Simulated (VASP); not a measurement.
# Sn2TeO3 (Cmmm) in VASP: further runs, part 2 of 2

VASP 6.6.1. Earlier steps stand in the parts before.

### 4 Single point, PBE

This run uses another cell than the first one, of 18.50 Å³/atom.

INCAR

```
PREC = Accurate
ENCUT = 600
EDIFF = 1E-6
ISMEAR = 0
SIGMA = 0.15
LREAL = F
LASPH = T
NELM = 120
ALGO = Normal
ISIF = 2
LWAVE = F
LCHARG = F
GGA = PE
NBANDS = 35
GGA_COMPAT = F
```

KPOINTS

```
Automatic mesh
0
Gamma
  3 3 3
```

POSCAR

```
Sn2TeO3
1.0
    3.2717297090     -4.6620619643      0.0000000000
    3.2717297090      4.6620619643      0.0000000000
    0.0000000000      0.0000000000      3.6377548147
Sn Te O
2 1 3
Direct
    0.0000000000      0.5000000000      0.5000000000
    0.5000000000      0.0000000000      0.5000000000
    0.5000000000      0.5000000000      0.0000000000
    0.2655691158      0.7344308842      0.0000000000
    0.7344308842      0.2655691158      0.0000000000
    0.0000000000      0.0000000000      0.5000000000
```

Potentials or basis: VASP PAW PBE potentials, release 64 (Sn_d, Te, O).

Started as:

```
$ cat potpaw_PBE.64/Sn_d/POTCAR potpaw_PBE.64/Te/POTCAR potpaw_PBE.64/O/POTCAR > POTCAR
$ mpirun -np 1 vasp_std > vasp.out
```

OUTCAR:

```text
PREC = Accurate
   ENCUT = 600
   EDIFF = 1E-6
   ISMEAR = 0
   LREAL = F
   LASPH = T
   NELM = 120
   ISIF = 2
   GGA = PE

 ion  position               nearest neighbor table
   1  0.000  0.500  0.500-   4 2.45   5 2.45   4 2.45   5 2.45   6 2.85   6 2.85   2 3.27   2 3.27
                             3 3.38   3 3.38   3 3.38   3 3.38
   2  0.500  0.000  0.500-   4 2.45   5 2.45   4 2.45   5 2.45   6 2.85   6 2.85   1 3.27   1 3.27
                             3 3.38   3 3.38   3 3.38   3 3.38
   3  0.500  0.500  0.000-   4 2.19   5 2.19   1 3.38   2 3.38   1 3.38   2 3.38   2 3.38   2 3.38
                             1 3.38   1 3.38
   4  0.266  0.734  0.000-   3 2.19   2 2.45   1 2.45   1 2.45   2 2.45
   5  0.734  0.266  0.000-   3 2.19   2 2.45   1 2.45   1 2.45   2 2.45
   6  0.000  0.000  0.500-   1 2.85   2 2.85   1 2.85   2 2.85

  LATTYP: Found a base centered orthorhombic cell.
 ALAT       =     6.5434594180
 B/A-ratio  =     1.4249532752
 C/A-ratio  =     0.5559375526

  Lattice vectors:

 A1 = (   3.2717297090,  -4.6620619643,   0.0000000000)
 A2 = (   3.2717297090,   4.6620619643,   0.0000000000)
 A3 = (   0.0000000000,   0.0000000000,   3.6377548147)

Analysis of symmetry for initial positions (statically):
=====================================================================
 Subroutine PRICEL returns:
 Original cell was already a primitive cell.

 Routine SETGRP: Setting up the symmetry group for a
 base centered orthorhombic supercell.

 Subroutine GETGRP returns: Found  8 space group operations
 (whereof  8 operations were pure point group operations)
 out of a pool of  8 trial point group operations.

The static configuration has the point symmetry D_2h.

Analysis of symmetry for dynamics (positions and initial velocities):
=====================================================================
 Subroutine PRICEL returns:
 Original cell was already a primitive cell.

 Routine SETGRP: Setting up the symmetry group for a
 base centered orthorhombic supercell.

 Subroutine GETGRP returns: Found  8 space group operations
 (whereof  8 operations were pure point group operations)
 out of a pool of  8 trial point group operations.

The dynamic configuration has the point symmetry D_2h.

 Subroutine INISYM returns: Found  8 space group operations
 (whereof  8 operations are pure point group operations),
 and found     1 'primitive' translations

----------------------------------------------------------------------------------------

                                     Primitive cell

  volume of cell :     110.9734

  direct lattice vectors                    reciprocal lattice vectors
     3.271729709 -4.662061964  0.000000000     0.152824360 -0.107248682  0.000000000
     3.271729709  4.662061964  0.000000000     0.152824360  0.107248682  0.000000000
     0.000000000  0.000000000  3.637754815     0.000000000  0.000000000  0.274894832

  length of vectors
     5.695527811  5.695527811  3.637754815     0.186701807  0.186701807  0.274894832

  position of ions in fractional coordinates (direct lattice)
     0.000000000  0.500000000  0.500000000
     0.500000000  0.000000000  0.500000000
     0.500000000  0.500000000  0.000000000
     0.265569116  0.734430884  0.000000000
[... 40 lines left out ...]
  0.000000  0.000000  0.000000      1.000000
  0.333333 -0.000000  0.000000      4.000000
  0.333333  0.333333  0.000000      2.000000
 -0.333333  0.333333  0.000000      2.000000
  0.000000  0.000000  0.333333      2.000000
  0.333333 -0.000000  0.333333      8.000000
  0.333333  0.333333  0.333333      4.000000
 -0.333333  0.333333  0.333333      4.000000
   k-points           NKPTS =      8   k-points in BZ     NKDIM =      8   number of bands    NBANDS=     35
   number of dos      NEDOS =    301   number of ions     NIONS =      6
   total plane-waves  NPLWV =  69120
   dimension x,y,z NGX =    48 NGY =   48 NGZ =   30
   dimension x,y,z NGXF=    96 NGYF=   96 NGZF=   60
   ions per type =               2   1   3
   NGX,Y,Z   is equivalent  to a cutoff of  14.01, 14.01, 13.71 a.u.
   NGXF,Y,Z  is equivalent  to a cutoff of  28.02, 28.02, 27.42 a.u.
 SYSTEM =  unknown system
   PREC   = accura    normal or accurate (medium, high low for compatibility)
   ISTART =      0    job   : 0-new  1-cont  2-samecut
   ICHARG =      2    charge: 1-file 2-atom 10-const
   ISPIN  =      1    spin polarized calculation?
   LNONCOLLINEAR =      F non collinear calculations
   LSORBIT =      F    spin-orbit coupling
   LASPH  =      T    aspherical Exc in radial PAW
   ENCUT  =  600.0 eV  44.10 Ry    6.64 a.u.  11.38 11.38  7.27*2*pi/ulx,y,z
   NELM   =    120;   NELMIN=  2; NELMDL= -5     # of ELM steps
   EDIFF  = 0.1E-05   stopping-criterion for ELM
   LREAL  =      F    real-space projection
   EDIFFG = 0.1E-04   stopping-criterion for IOM
   NSW    =      0    number of steps for IOM
   IBRION =     -1    ionic relax: 0-MD 1-quasi-New 2-CG
   NFREE  =      0    steps in history (QN), initial steepest desc. (CG)
   ISIF   =      2    stress and relaxation
   ISYM   =      2    0-nonsym 1-usesym 2-fastsym
   POTIM  = 0.5000    time-step for ionic-motion
   TEBEG  =    0.0;   TEEND  =   0.0 temperature during run
   PSTRESS=    0.0 pullay stress
   NELECT =      52.0000    total number of electrons
   NUPDOWN=      -1.0000    fix difference up-down
   EMIN   =  10.00;   EMAX   =-10.00  energy-range for DOS
   EFERMI =   0.00;   METHOD = LEGACY
   ISMEAR =     0;   SIGMA  =   0.15  broadening in eV -4-tet -1-fermi 0-gaus
   EFERMI_NEDOS =   21; number of points for ismear=-14 and -15
   IALGO  =     38    algorithm
   IMIX   =      4    mixing-type and parameters
     AMIX     =   0.40;   BMIX     =  1.00
     AMIX_MAG =   1.60;   BMIX_MAG =  1.00
  volume/ion in A,a.u.               =      18.50       124.81
  Fermi-wavevector in a.u.,A,eV,Ry     =   1.271558  2.402897 21.998727  1.616861
  Thomas-Fermi vector in A             =   2.404485
   LORBIT       =      0    0 simple, 1 ext, 2 COOP (PROOUT), +10 PAW based schemes
   GGA     = PE    functional components
   LHFCALC =     F    Hartree Fock is set to
   AEXX    =    0.0000 exact exchange contribution
   IVDW    =     0    specifies the selected vdW correction
   LEPSILON=     F    determine dielectric tensor
   LRPA    =     F    only Hartree local field effects (RPA)
 non-spin polarized calculation
 Gauss-broadening in eV      SIGMA  =   0.15
  energy-cutoff  :      600.00
  volume of cell :      110.97
 maximum number of plane-waves:      3716
 NGX is ok and might be reduce to    48
   NGX = 23   NGY = 23   NGZ = 15

 number of electron      51.9999994 magnetization

 Free energy of the ion-electron system (eV)
  ---------------------------------------------------
  ext. energy  EPLUGINS =         0.00000000
  ---------------------------------------------------
  free energy    TOTEN  =       -27.38298137 eV

  energy without entropy =      -27.27709138  energy(sigma->0) =      -27.33003638

 E-fermi :   5.5976     XC(G=0): -10.1172

 val. band max:        5.5672148628   @ k =  -0.3333   0.3333   0.3333
 cond. band min:       5.6104521838   @ k =   0.3333   0.3333   0.3333
 fundamental gap:      0.0432373210
 Fermi energy:         5.5975772797

 k-point     1 :       0.0000    0.0000    0.0000
  band No.  band energies     occupation
      1     -15.6542      2.00000
      2     -15.6096      2.00000
      3     -15.5611      2.00000
      4     -15.5470      2.00000
      5     -15.5320      2.00000
      6     -15.5101      2.00000
[... 293 lines left out ...]
     34      12.6251      0.00000
     35      13.5231      0.00000

------------------------ aborting loop because EDIFF is reached ----------------------------------------

  FORCE on cell =-STRESS in cart. coord.  units (eV):
  Direction    XX          YY          ZZ          XY          YZ          ZX
  --------------------------------------------------------------------------------------
  -------------------------------------------------------------------------------------
  Total        0.1690342      0.0828928     -0.3718118      0.0000000      0.0000000      0.0000000
  in kB        2.4404302      1.1967647     -5.3680294      0.0000000      0.0000000      0.0000000
  external PRESSURE =      -0.5769448 kB  Pullay stress =       0.0000000 kB

 VOLUME and BASIS-vectors are now :
 -----------------------------------------------------------------------------
  energy-cutoff  :      600.00
  volume of cell :      110.97
      direct lattice vectors                 reciprocal lattice vectors
     3.271729709 -4.662061964  0.000000000     0.152824360 -0.107248682  0.000000000
     3.271729709  4.662061964  0.000000000     0.152824360  0.107248682  0.000000000
     0.000000000  0.000000000  3.637754815     0.000000000  0.000000000  0.274894832

 POSITION                                       TOTAL-FORCE (eV/Angst)
 -----------------------------------------------------------------------------------
      1.63586      2.33103      1.81888        -0.000000      0.000000      0.000000
      1.63586     -2.33103      1.81888         0.000000      0.000000      0.000000
      3.27173      0.00000      0.00000        -0.000000      0.000000      0.000000
      3.27173      2.18586      0.00000        -0.000000     -0.003191      0.000000
      3.27173     -2.18586      0.00000        -0.000000      0.003191      0.000000
      0.00000      0.00000      1.81888        -0.000000      0.000000      0.000000
 -----------------------------------------------------------------------------------
    total drift:                                0.000000      0.000000     -0.000000

  FREE ENERGIE OF THE ION-ELECTRON SYSTEM (eV)
  ---------------------------------------------------
  free  energy   TOTEN  =       -27.3829813690 eV

  energy  without entropy=      -27.2770913819  energy(sigma->0) =      -27.33003638
```

OSZICAR:

```text
N       E                     dE             d eps       ncg     rms          rms(c)
DAV:   1     0.608748135362E+03    0.60875E+03   -0.26856E+04   600   0.213E+03
DAV:   2     0.752758500329E+02   -0.53347E+03   -0.50950E+03   592   0.574E+02
DAV:   3    -0.272564281588E+02   -0.10253E+03   -0.98574E+02   675   0.200E+02
[... 11 lines left out ...]
DAV:  15    -0.273829508183E+02    0.26072E-03   -0.78802E-04   656   0.102E-01    0.596E-02
DAV:  16    -0.273829769990E+02   -0.26181E-04   -0.43366E-05   618   0.385E-02    0.250E-02
DAV:  17    -0.273829834309E+02   -0.64319E-05   -0.17351E-05   620   0.191E-02    0.317E-02
DAV:  18    -0.273829817486E+02    0.16823E-05   -0.26701E-06   490   0.101E-02    0.116E-02
DAV:  19    -0.273829813690E+02    0.37960E-06   -0.53387E-07   316   0.402E-03
   1 F= -.27382981E+02 E0= -.27330036E+02  d E =-.105890E+00
```

It took 56 s on 1 thread of Intel Xeon Platinum 8259CL at 2.50GHz (Skylake/Cascade Lake), shared host; peak memory 0.26 GiB.

Results:

| Quantity | Value |
| --- | --- |
| Free energy | -27.3830 eV |
| Pressure | -0.1 GPa |
| Largest force | 0.003 eV/Å |
| Band gap on the k mesh | zero (bands 26 and 27 overlap by 0.94 eV) |

Forces in eV/Å, atoms in the order of the input:
```
Sn   0.000  0.000  0.000
Sn   0.000  0.000  0.000
Te   0.000  0.000  0.000
O    0.000 -0.003  0.000
O    0.000  0.003  0.000
O    0.000  0.000  0.000
```

Caveat: the k points lie up to 0.58 Å⁻¹ apart, too coarse for converged energies and pressures of a metal; spin-orbit coupling is left out, which moves the levels of the heavy elements.

### 5 The runs side by side

```tsv
cell	gap on the mesh (eV)	pressure (GPa)	largest force (eV/Å)
a = 8.882, b = 8.882, c = 3.118 Å, angles 90.0, 90.0, 154.0°, 6 atoms, atomic positions A	none	-0.1	0.05
a = 5.725, b = 5.725, c = 3.618 Å, angles 90.0, 90.0, 110.3°, 6 atoms, atomic positions B	none	0.2	0.05
a = 5.696, b = 5.696, c = 3.638 Å, angles 90.0, 90.0, 109.9°, 6 atoms, atomic positions C	none	-0.1	-
```

Alike in all rows: task single point; level PBE; potentials or basis VASP PAW PBE potentials, release 64 (Sn_d, Te, O); no spin polarisation; k mesh 3 × 3 × 3; cutoff (eV) 600; smearing gaussian 0.15 eV.

Caveats: all runs use coarse meshes; spin-orbit coupling is left out, which moves the levels of the heavy elements; semilocal functionals underestimate gaps, and a narrow one can read as zero (at least some runs).

Total energies depend on the potentials used, so only differences within one code and one set of settings carry meaning.

The gap in the log of VASP goes by the Fermi energy; the results here count the filled bands.